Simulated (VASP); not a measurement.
# HoO3 (P-3m1) in VASP: further runs, part 3 of 3

VASP 6.6.1. Earlier steps stand in the parts before.

## 5. Single point, PBE

This run uses another cell than the first one, of 13.64 Å³/atom.

INCAR

```
ALGO     = Normal         # electronic algorithm
EDIFF    = 1E-6           # SCF threshold, eV
ENCUT    = 600            # plane-wave cutoff, eV
GGA      = PE             # functional
GGA_COMPAT= F            
ISIF     = 2              # what is computed and relaxed
ISMEAR   = 0              # smearing method
LASPH    = T              # aspherical terms in the spheres
LCHARG   = T              # write CHGCAR
LELF     = T              # ELF
LMAXMIX  = 6              # l up to which the mixer works
LREAL    = F              # projectors in reciprocal space
LVHAR    = T            
LWAVE    = F              # write WAVECAR
NBANDS   = 22             # bands
NELM     = 200            # most SCF steps
PREC     = Accurate       # precision mode
SIGMA    = 0.1            # smearing width, eV
```

KPOINTS

```
k-points
0
Gamma
  12 12 10
```

POSCAR

```
HoO3
1.0
    3.7400031287      0.0000000000      0.0000000000
   -1.8700015643      3.2389377197      0.0000000000
    0.0000000000      0.0000000000      4.5030749231
Ho O
1 3
Direct
    0.0000000000      0.0000000000      0.5000000000
    0.3333333333      0.6666666667      0.6820470007
    0.6666666667      0.3333333333      0.3179529993
    0.0000000000      0.0000000000      0.0000000000
```

The run is started by

```bash
> cat potpaw_PBE.64/Ho_3/POTCAR potpaw_PBE.64/O/POTCAR > POTCAR
> mpirun -np 1 vasp_std > vasp.out
```

Wall time 2.4 min (1 thread of Intel Xeon 6975P-C (Granite Rapids), shared host); peak memory 0.33 GiB.

It converged, with:

- Free energy: -24.5799 eV
- Pressure: 0.8 GPa
- Largest force: 0.052 eV/Å
- Band gap on the k mesh: zero (an odd number of electrons rules out a gap without spin polarisation)

Forces in eV/Å, atoms in the order of the input:
```
Ho   0.000  0.000  0.000
O    0.000  0.000  0.052
O    0.000  0.000 -0.052
O    0.000  0.000  0.000
```

Stress tensor (GPa, compression positive):
```
0.67 0.00 0.00
0.00 0.67 0.00
0.00 0.00 0.97
```

Levels at points of the mesh, in eV from the Fermi level:
```
           k point  band 11  band 12  band 13  band 14  band 15  band 16
(0.00, 0.00, 0.00)    -1.23    -1.23     0.11     0.11     0.16     7.02
(0.50, 0.00, 0.00)    -1.56    -0.68    -0.34    -0.11     0.62     6.50
(0.00, 0.00, 0.50)    -0.95    -0.83    -0.83    -0.45    -0.45     7.85
(0.50, 0.00, 0.50)    -1.21    -0.85    -0.23     0.07     0.14     7.38
```

Caveat: spin-orbit coupling is left out, which moves the levels of the heavy elements; the 4f electrons are frozen in the core, so they carry no moment and show no levels; an odd number of electrons without spin polarisation forces a metal; a magnetic or distorted state may lie lower; the run has no spin polarisation.

## 6. Relaxation of cell and atoms, PBE

This run uses another cell than the first one, of 13.62 Å³/atom.

INCAR

```
SYSTEM = HoO3
ALGO = Normal ; EDIFF = 1E-7
EDIFFG = -0.01 ; ENCUT = 600
GGA = PE ; GGA_COMPAT = .FALSE.
IBRION = 2 ; ISIF = 3
ISMEAR = 0 ; LASPH = .TRUE.
LCHARG = .FALSE. ; LMAXMIX = 6
LREAL = .FALSE. ; LWAVE = .FALSE.
NELM = 200 ; NELMIN = 4
NSW = 100 ; PREC = Accurate
SIGMA = 0.1
```

KPOINTS

```
k-points
0
G
  12 12 10
  0 0 0
```

POSCAR

```
HoO3
1.0
    3.7398425241      0.0000000000      0.0000000000
   -1.8699212620      3.2387986320      0.0000000000
    0.0000000000      0.0000000000      4.4985867262
Ho O
1 3
Direct
    0.0000000000      0.0000000000      0.5000000000
    0.3333333333      0.6666666667      0.6825041984
    0.6666666667      0.3333333333      0.3174958016
    0.0000000000      0.0000000000      0.0000000000
```

Potentials or basis: VASP PAW PBE potentials, release 64 (Ho_3, O), 4f in core.

The run is started by

```bash
> cat potpaw_PBE.64/Ho_3/POTCAR potpaw_PBE.64/O/POTCAR > POTCAR
> mpirun -np 1 vasp_std > vasp.out
```

It took 3.4 min on 1 thread of Intel Xeon 6975P-C (Granite Rapids), shared host; peak memory 0.32 GiB.

It converged, with:

```
Free energy                           : -24.5807 eV
Relaxed volume                        : 13.71 Å³/atom
Relaxed cell                          : a = 3.746 Å, b = 3.746 Å, c = 4.513 Å, α = 90.00°, β = 90.00°, γ = 120.00°
Space group after relaxing (to 0.1 Å) : P-3m1 (No. 164)
Energy gained by relaxing             : 0.3 meV/atom
Ionic steps                           : 3
Pressure after relaxing               : 0.0 GPa
Band gap on the k mesh                : zero (an odd number of electrons rules out a gap without spin polarisation)
```

Stress tensor (GPa, compression positive):
```
-0.07  0.00  0.00
 0.00 -0.07  0.00
 0.00  0.00  0.03
```

Step by step:
| step | energy change (eV) | largest force (eV/Å) | pressure (GPa) | volume (Å³) |
| --- | --- | --- | --- | --- |
| 1 | 0.0000 | 0.0445 | 0.86 | 54.49 |
| 2 | -0.0007 | 0.0281 | -0.51 | 55.07 |
| 3 | -0.0011 | 0.0007 | -0.03 | 54.85 |

Final structure:
```cif
data_structure
_symmetry_space_group_name_H-M 'P 1'
_symmetry_Int_Tables_number 1
_cell_length_a 3.7462
_cell_length_b 3.7462
_cell_length_c 4.5130
_cell_angle_alpha 90.000
_cell_angle_beta 90.000
_cell_angle_gamma 120.000
_cell_volume 54.85
loop_
_atom_site_label
_atom_site_type_symbol
_atom_site_fract_x
_atom_site_fract_y
_atom_site_fract_z
_atom_site_occupancy
Ho1 Ho 0.00000 0.00000 0.50000 1
O1 O 0.33333 0.66667 0.68280 1
O2 O 0.66667 0.33333 0.31720 1
O3 O 0.00000 0.00000 0.00000 1
```

Levels at points of the mesh, in eV from the Fermi level:
```csv
k point,band 11,band 12,band 13,band 14,band 15,band 16
"(0.00, 0.00, 0.00)",-1.23,-1.23,0.11,0.11,0.16,6.99
"(0.50, 0.00, 0.00)",-1.55,-0.68,-0.35,-0.10,0.62,6.48
"(0.00, 0.00, 0.50)",-0.94,-0.82,-0.82,-0.46,-0.46,7.81
"(0.50, 0.00, 0.50)",-1.20,-0.84,-0.24,0.07,0.14,7.34
```

Caveat: spin-orbit coupling is left out, which moves the levels of the heavy elements; the 4f electrons are frozen in the core, so they carry no moment and show no levels; an odd number of electrons without spin polarisation forces a metal; a magnetic or distorted state may lie lower; the run has no spin polarisation.

## 7. The runs side by side

| task | cell | k mesh | gap on the mesh (eV) | pressure (GPa) | relaxed volume (Å³/atom) | largest force (eV/Å) |
| --- | --- | --- | --- | --- | --- | --- |
| single point | a = 3.671, b = 3.671, c = 4.048 Å, angles 90.0, 90.0, 120.0°, 4 atoms, atomic positions A | 6 × 6 × 4 | none | 36.0 | - | 1.13 |
| single point | a = 3.740, b = 3.740, c = 4.499 Å, angles 90.0, 90.0, 120.0°, 4 atoms, atomic positions B | 6 × 6 × 4 | none | 0.8 | - | 0.05 |
| relaxation of cell and atoms | relaxed from a = 3.671, b = 3.671, c = 4.048 Å, angles 90.0, 90.0, 120.0°, 4 atoms, atomic positions A | 6 × 6 × 4 | none | 0.1 | 13.73 | 0.04 |
| single point | a = 3.740, b = 3.740, c = 4.503 Å, angles 90.0, 90.0, 120.0°, 4 atoms, atomic positions C | 12 × 12 × 10 | none | 0.8 | - | 0.05 |
| relaxation of cell and atoms | relaxed from a = 3.740, b = 3.740, c = 4.499 Å, angles 90.0, 90.0, 120.0°, 4 atoms, atomic positions B | 12 × 12 × 10 | none | 0.0 | 13.71 | - |

Alike in all rows: level PBE; potentials or basis VASP PAW PBE potentials, release 64 (Ho_3, O), 4f in core; no spin polarisation; cutoff (eV) 600; smearing gaussian 0.1 eV.

Caveats: some runs use coarse meshes; spin-orbit coupling is left out, which moves the levels of the heavy elements; the 4f electrons are frozen in the core, so they carry no moment and show no levels; an odd number of electrons without spin polarisation forces a metal; a magnetic or distorted state may lie lower; the run has no spin polarisation; the volume moved by over 15 % at a fixed basis, so the end points are rough (at least some runs).

Total energies depend on the potentials used, so only differences within one code and one set of settings carry meaning.
